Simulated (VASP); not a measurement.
# Zr (Im-3m) in VASP: a series of runs

Zr is run at these levels: PBE; tasks: single point.

Program: VASP 6.6.1. These are calculated values, not measurements. Logs are shortened: lines on timing, memory, paths and dates and some standing lists are left out, and cuts for length are marked.

### 1 The cell of the first run

It takes space group Im-3m (No. 229, cubic). The conventional cell has a = 3.502 Å, b = 3.502 Å, c = 3.502 Å, α = 90.00°, β = 90.00°, γ = 90.00°. Within 4.0 Å of Zr (site symmetry m-3m) lie 14 Zr at 3.03 to 3.50 Å.

This isn't the form of Zr at room conditions, which is hcp.

### 2 Single point, PBE

File INCAR:

```
PREC = Accurate ; ENCUT = 520
EDIFF = 1E-6 ; ISMEAR = -1
SIGMA = 0.06122561905347299 ; LREAL = F
LASPH = T ; NELM = 100
ALGO = Normal ; ISIF = 2
LWAVE = F ; LCHARG = F
GGA = PE ; NBANDS = 12
```

File KPOINTS:

```
regular mesh
0
Gamma
  43 43 43
```

File POSCAR:

```
Zr
1.0
   -1.7512146071      1.7512146071      1.7512146071
    1.7512146071     -1.7512146071      1.7512146071
    1.7512146071      1.7512146071     -1.7512146071
Zr
1
Direct
    0.0000000000      0.0000000000      0.0000000000
```

Potentials or basis: VASP PAW PBE potentials, release 64 (Zr_sv).

Launch:

```sh
$ cat potpaw_PBE.64/Zr_sv/POTCAR > POTCAR
$ mpirun -np 1 vasp_std > vasp.out
```

OUTCAR:

```text
PREC = Accurate
   ENCUT = 520
   EDIFF = 1E-6
   ISMEAR = -1
   LREAL = F
   LASPH = T
   NELM = 100
   ISIF = 2
   GGA = PE

 ion  position               nearest neighbor table
   1  0.000  0.000  0.000-

  LATTYP: Found a body centered cubic cell.
 ALAT       =     3.5024292142

  Lattice vectors:

 A1 = (  -1.7512146071,   1.7512146071,   1.7512146071)
 A2 = (   1.7512146071,  -1.7512146071,   1.7512146071)
 A3 = (   1.7512146071,   1.7512146071,  -1.7512146071)

Analysis of symmetry for initial positions (statically):
=====================================================================
 Subroutine PRICEL returns:
 Original cell was already a primitive cell.

 Routine SETGRP: Setting up the symmetry group for a
 body centered cubic supercell.

 Subroutine GETGRP returns: Found 48 space group operations
 (whereof 48 operations were pure point group operations)
 out of a pool of 48 trial point group operations.

The static configuration has the point symmetry O_h .

Analysis of symmetry for dynamics (positions and initial velocities):
=====================================================================
 Subroutine PRICEL returns:
 Original cell was already a primitive cell.

 Routine SETGRP: Setting up the symmetry group for a
 body centered cubic supercell.

 Subroutine GETGRP returns: Found 48 space group operations
 (whereof 48 operations were pure point group operations)
 out of a pool of 48 trial point group operations.

The dynamic configuration has the point symmetry O_h .

 Subroutine INISYM returns: Found 48 space group operations
 (whereof 48 operations are pure point group operations),
 and found     1 'primitive' translations

----------------------------------------------------------------------------------------

                                     Primitive cell

  volume of cell :      21.4822

  direct lattice vectors                    reciprocal lattice vectors
    -1.751214607  1.751214607  1.751214607     0.000000000  0.285516120  0.285516120
     1.751214607 -1.751214607  1.751214607     0.285516120  0.000000000  0.285516120
     1.751214607  1.751214607 -1.751214607     0.285516120  0.285516120  0.000000000

  length of vectors
     3.033192674  3.033192674  3.033192674     0.403780769  0.403780769  0.403780769

  position of ions in fractional coordinates (direct lattice)
     0.000000000  0.000000000  0.000000000

  ion indices of the primitive-cell ions
   primitive index   ion index
                 1           1

----------------------------------------------------------------------------------------

 KPOINTS: regular mesh

Automatic generation of k-mesh.
 Grid dimensions read from file:
 generate k-points for:   43   43   43

 Generating k-lattice:

  Cartesian coordinates                     Fractional coordinates (reciprocal lattice)
     0.000000000  0.006639910  0.006639910     0.023255814  0.000000000  0.000000000
     0.006639910  0.000000000  0.006639910     0.000000000  0.023255814  0.000000000
     0.006639910  0.006639910  0.000000000     0.000000000  0.000000000  0.023255814

  Length of vectors
     0.009390250  0.009390250  0.009390250

  Shift w.r.t. Gamma in fractional coordinates (k-lattice)
     0.000000000  0.000000000  0.000000000

 Subroutine IBZKPT returns following result:
 ===========================================

 Found   2024 irreducible k-points:

 Following reciprocal coordinates:
            Coordinates               Weight
  0.000000  0.000000  0.000000      1.000000
  0.023256  0.000000  0.000000     12.000000
  0.046512  0.000000  0.000000     12.000000
  0.069767  0.000000  0.000000     12.000000
  0.093023  0.000000  0.000000     12.000000
  0.116279  0.000000  0.000000     12.000000
[... 16 lines left out ...]
  0.023256  0.023256  0.000000     24.000000
  0.046512  0.023256  0.000000     48.000000
 [... further k-points ...]
   k-points           NKPTS =   2024   k-points in BZ     NKDIM =   2024   number of bands    NBANDS=     12
   number of dos      NEDOS =    301   number of ions     NIONS =      1
   total plane-waves  NPLWV =  13824
   dimension x,y,z NGX =    24 NGY =   24 NGZ =   24
   dimension x,y,z NGXF=    48 NGYF=   48 NGZF=   48
   ions per type =               1
   NGX,Y,Z   is equivalent  to a cutoff of  13.15, 13.15, 13.15 a.u.
   NGXF,Y,Z  is equivalent  to a cutoff of  26.31, 26.31, 26.31 a.u.
 SYSTEM =  unknown system
   PREC   = accura    normal or accurate (medium, high low for compatibility)
   ISTART =      0    job   : 0-new  1-cont  2-samecut
   ICHARG =      2    charge: 1-file 2-atom 10-const
   ISPIN  =      1    spin polarized calculation?
   LNONCOLLINEAR =      F non collinear calculations
   LSORBIT =      F    spin-orbit coupling
   LASPH  =      T    aspherical Exc in radial PAW
   ENCUT  =  520.0 eV  38.22 Ry    6.18 a.u.   5.64  5.64  5.64*2*pi/ulx,y,z
   NELM   =    100;   NELMIN=  2; NELMDL= -5     # of ELM steps
   EDIFF  = 0.1E-05   stopping-criterion for ELM
   LREAL  =      F    real-space projection
[... 7 lines left out ...]
   TEBEG  =    0.0;   TEEND  =   0.0 temperature during run
   PSTRESS=    0.0 pullay stress
   NELECT =      12.0000    total number of electrons
   NUPDOWN=      -1.0000    fix difference up-down
   EMIN   =  10.00;   EMAX   =-10.00  energy-range for DOS
   EFERMI =   0.00;   METHOD = LEGACY
   ISMEAR =    -1;   SIGMA  =   0.06  broadening in eV -4-tet -1-fermi 0-gaus
   EFERMI_NEDOS =   21; number of points for ismear=-14 and -15
   IALGO  =     38    algorithm
   IMIX   =      4    mixing-type and parameters
     AMIX     =   0.40;   BMIX     =  1.00
     AMIX_MAG =   1.60;   BMIX_MAG =  1.00
  volume/ion in A,a.u.               =      21.48       144.97
  Fermi-wavevector in a.u.,A,eV,Ry     =   1.348267  2.547855 24.732993  1.817824
  Thomas-Fermi vector in A             =   2.475950
   LORBIT       =      0    0 simple, 1 ext, 2 COOP (PROOUT), +10 PAW based schemes
   GGA     = PE    functional components
   LHFCALC =     F    Hartree Fock is set to
   AEXX    =    0.0000 exact exchange contribution
   IVDW    =     0    specifies the selected vdW correction
   LEPSILON=     F    determine dielectric tensor
   LRPA    =     F    only Hartree local field effects (RPA)
 non-spin polarized calculation
  energy-cutoff  :      520.00
  volume of cell :       21.48
 maximum number of plane-waves:       603
   NGX = 11   NGY = 11   NGZ = 11

 number of electron      12.0000000 magnetization

 Free energy of the ion-electron system (eV)
  ---------------------------------------------------
  ext. energy  EPLUGINS =         0.00000000
  ---------------------------------------------------
  free energy    TOTEN  =        -8.42244382 eV

  energy without entropy =       -8.40254952  energy(sigma->0) =       -8.41249667

 E-fermi :   9.6194     XC(G=0): -11.4464

 val. band max:        9.6187463007   @ k =  -0.4186  -0.4651   0.1163
 cond. band min:       9.6196779680   @ k =   0.2093   0.0930   0.0465
 fundamental gap:      0.0009316674
 Fermi energy:         9.6194256236

 k-point     1 :       0.0000    0.0000    0.0000
  band No.  band energies     occupation
      1     -38.7150      2.00000
      2     -16.0983      2.00000
      3     -16.0983      2.00000
      4     -16.0983      2.00000
      5       4.1419      2.00000
      6      10.7872      0.00000
      7      10.7872      0.00000
      8      10.7872      0.00000
      9      13.4795      0.00000
     10      13.4795      0.00000
     11      22.2785      0.00000
     12      22.2785      0.00000

 k-point     2 :       0.0233    0.0000    0.0000
  band No.  band energies     occupation
      1     -38.7139      2.00000
      2     -16.1055      2.00000
      3     -16.1004      2.00000
      4     -16.0983      2.00000
      5       4.1624      2.00000
      6      10.7730      0.00000
      7      10.7833      0.00000
      8      10.8070      0.00000
      9      13.4547      0.00000
     10      13.4790      0.00000
     11      22.2980      0.00000
     12      22.3155      0.00000

 k-point     3 :       0.0465    0.0000    0.0000
  band No.  band energies     occupation
      1     -38.7106      2.00000
      2     -16.1269      2.00000
      3     -16.1068      2.00000
      4     -16.0985      2.00000
      5       4.2235      2.00000
      6      10.7308      0.00000
      7      10.7704      0.00000
      8      10.8663      0.00000
      9      13.3848      0.00000
     10      13.4777      0.00000
     11      22.3547      0.00000
     12      22.4252      0.00000
[... 286 lines left out ...]
 k-point    23 :       0.0233    0.0233    0.0000
  band No.  band energies     occupation
      1     -38.7117      2.00000
      2     -16.1202      2.00000
      3     -16.1026      2.00000
      4     -16.1001      2.00000
      5       4.2032      2.00000
      6      10.7525      0.00000
      7      10.7648      0.00000
      8      10.8489      0.00000
      9      13.4066      0.00000
     10      13.4788      0.00000
     11      22.3291      0.00000
     12      22.4070      0.00000

 k-point    24 :       0.0465    0.0233    0.0000
  band No.  band energies     occupation
      1     -38.7074      2.00000
      2     -16.1486      2.00000
      3     -16.1102      2.00000
      4     -16.1010      2.00000
      5       4.2840      2.00000
      6      10.6998      0.00000
      7      10.7419      0.00000
      8      10.9295      0.00000
      9      13.3186      0.00000
     10      13.4794      0.00000
     11      22.3994      0.00000
     12      22.5592      0.00000

 [... further k-points ...]

------------------------ aborting loop because EDIFF is reached ----------------------------------------

  FORCE on cell =-STRESS in cart. coord.  units (eV):
  Direction    XX          YY          ZZ          XY          YZ          ZX
  --------------------------------------------------------------------------------------
  -------------------------------------------------------------------------------------
  Total        0.7945889      0.7945889      0.7945889      0.0000000      0.0000000     -0.0000000
  in kB       59.2618185     59.2618185     59.2618185      0.0000000      0.0000000     -0.0000000
  external PRESSURE =      59.2618185 kB  Pullay stress =       0.0000000 kB

 VOLUME and BASIS-vectors are now :
 -----------------------------------------------------------------------------
  energy-cutoff  :      520.00
  volume of cell :       21.48
      direct lattice vectors                 reciprocal lattice vectors
    -1.751214607  1.751214607  1.751214607     0.000000000  0.285516120  0.285516120
     1.751214607 -1.751214607  1.751214607     0.285516120  0.000000000  0.285516120
     1.751214607  1.751214607 -1.751214607     0.285516120  0.285516120  0.000000000

 POSITION                                       TOTAL-FORCE (eV/Angst)
 -----------------------------------------------------------------------------------
      0.00000      0.00000      0.00000         0.000000      0.000000     -0.000000
 -----------------------------------------------------------------------------------
    total drift:                               -0.000000     -0.000000      0.000000

  FREE ENERGIE OF THE ION-ELECTRON SYSTEM (eV)
  ---------------------------------------------------
  free  energy   TOTEN  =        -8.4224438239 eV

  energy  without entropy=       -8.4025495231  energy(sigma->0) =       -8.41249667
```

Wall time 3.6 min (1 thread of AMD EPYC 9R45 (Zen 5), shared host); peak memory 0.54 GiB.

What came out:

```yaml
Free_energy: -8.4224 eV
Pressure: 5.9 GPa
Band_gap_on_the_k_mesh: zero (bands 6 and 7 overlap by 1.97 eV)
```

Caveat: the cell stands under pressure.

### 3 Single point, PBE

This run uses another cell than the first one, of 21.94 Å³/atom.

File INCAR:

```
  PREC = Accurate
  ENCUT = 520
  EDIFF = 1E-7
  ISMEAR = -1
  SIGMA = 0.06122561905347299
  LREAL = F
  LASPH = T
  NELM = 60
  ALGO = Normal
  ISIF = 2
  LWAVE = F
  LCHARG = F
  GGA = PE
  NBANDS = 12
```

File KPOINTS:

```
Automatic mesh
0
Gamma
  43 43 43
```

File POSCAR:

```
Zr
1.0
   -1.7635475107      1.7635475107      1.7635475107
    1.7635475107     -1.7635475107      1.7635475107
    1.7635475107      1.7635475107     -1.7635475107
Zr
1
Direct
    0.0000000000      0.0000000000      0.0000000000
```

Potentials or basis: VASP PAW PBE potentials, release 64 (Zr_sv).

Launch:

```sh
$ cat potpaw_PBE.64/Zr_sv/POTCAR > POTCAR
$ mpirun -np 1 vasp_std > vasp.out
```

Wall time 3.9 min (1 thread of AMD EPYC 9R45 (Zen 5), shared host); peak memory 0.55 GiB.

Results (log left out):

```yaml
Free_energy: -8.4364 eV
Pressure: 3.8 GPa
Band_gap_on_the_k_mesh: zero (bands 6 and 7 overlap by 1.94 eV)
```

Levels at points of the mesh, in eV from the Fermi level:
```csv
k point,band 3,band 4,band 5,band 6,band 7,band 8,band 9,band 10
"(0.00, 0.00, 0.00)",-25.79,-25.79,-5.45,1.16,1.16,1.16,3.79,3.79
```

Caveat: the cell stands under pressure.
